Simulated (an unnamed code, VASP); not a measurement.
# One calculation of Cl, two programs

```
CELL_PARAMETERS angstrom
3.12524 -2.00725 0.00000
3.12524 2.00725 0.00000
0.00000 0.00000 8.14656
ATOMIC_POSITIONS crystal
Cl 0.87564 0.12436 0.60748
Cl 0.12436 0.87564 0.39252
Cl 0.62436 0.37564 0.10748
Cl 0.37564 0.62436 0.89252
```

Alike in both runs: task single point; functional PBEsol; k mesh 6 × 6 × 2; no spin polarisation.

|  | VASP | unnamed code |
| --- | --- | --- |
| version | VASP 6.6.1 | unnamed code |
| potentials or method | VASP PAW PBE potentials, release 64 (Cl) | plane waves |
| plane-wave cutoff (eV) | 520 | 420 |
| occupations | methfessel-paxton of order 1, width 0.2 eV | cold, width 0.2 eV |
| valence electrons in the cell | 28 | 28 |

VASP gave:

| Property | Result |
| --- | --- |
| gap on the k mesh at the Fermi level (eV) | 2.18 |
| pressure (GPa) | -0.2 |
| traceless stress, the component that is largest in VASP (GPa) | 0.95 |
| rms of the force components (eV/Å) | 0.034 |

Q: Which values does the unnamed code return?

A: gap on the k mesh at the Fermi level (eV): 2.13; pressure (GPa): 0.1; traceless stress, the component that is largest in VASP (GPa): 0.66; rms of the force components (eV/Å): 0.068.

VASP's potentials were made for PBE, not for PBEsol. Atom by atom the forces differ by 0.088 eV/Å (rms over components).

Run times:

- unnamed code: 0.72 s of wall time on 4 threads of an Arm Neoverse V2, started by `dft run input.yaml --threads 4 --pin off --max-ram 5529MiB --backend cpu --events-out ev --progress --plain --runs-dir out`.

Each time is that of a single run on a host shared with other jobs, which can slow it. A time includes anything else that the run computed. The unnamed code was a development build. These times show the scale of the cost.
